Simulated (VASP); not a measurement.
Here is a VASP 6.6.1 calculation.

Contents of INCAR:

```
SYSTEM = NiSb
  PREC = Accurate
  ENCUT = 600
  EDIFF = 1E-6
  ISMEAR = 0
  SIGMA = 0.1
  LREAL = .False.
  LASPH = .True.
  NELM = 100
  ALGO = Normal
  ISIF = 3
  LWAVE = .False.
  LCHARG = .False.
  GGA = PS
  IBRION = 2
  NSW = 70
  EDIFFG = -0.008
  PSTRESS = 400.0
```

Contents of KPOINTS:

```
regular mesh
0
Gamma
  12 12 10
  0 0 0
```

The input POSCAR:

```
NiSb
1.0
    3.6686290640      0.0000000000      0.0000000000
   -1.8343145320      3.1771259665      0.0000000000
    0.0000000000      0.0000000000      4.7510288718
Ni Sb
2 2
Direct
    0.0000000000      0.0000000000      0.0000000000
    0.0000000000      0.0000000000      0.5000000000
    0.3333333333      0.6666666667      0.2500000000
    0.6666666667      0.3333333333      0.7500000000
```

Potentials or basis: VASP PAW PBE potentials, release 64 (Ni, Sb).

Launch:

```bash
$ cat potpaw_PBE.64/Ni/POTCAR potpaw_PBE.64/Sb/POTCAR > POTCAR
$ mpirun -np 1 vasp_std > vasp.out
```

(1) Predict the band gap on the k mesh.

(2) What does it give for the relaxed volume?

(3) Predict the relaxed cell.

(4) What does it give for the space group after relaxing (to 0.1 Å)?

## Answers

(1) zero (bands 15 and 16 overlap by 4.38 eV).

(2) 13.90 Å³/atom.

(3) a = 3.677 Å, b = 3.677 Å, c = 4.748 Å, α = 90.00°, β = 90.00°, γ = 120.00°.

(4) P6_3/mmc (No. 194).

Caveat: the cell is relaxed towards a set pressure, so the run minimises the enthalpy, not the energy; the PAW data sets were made with another functional, which shifts forces and pressure a little; spin-orbit coupling is left out, which moves the levels of the heavy elements.

Cost: the PBEsol cell relaxation behind this (4 atoms in its input) took 3.8 min of wall time on one MPI rank of AMD EPYC 9R45 (Zen 5). The host was shared, so the time is rough.
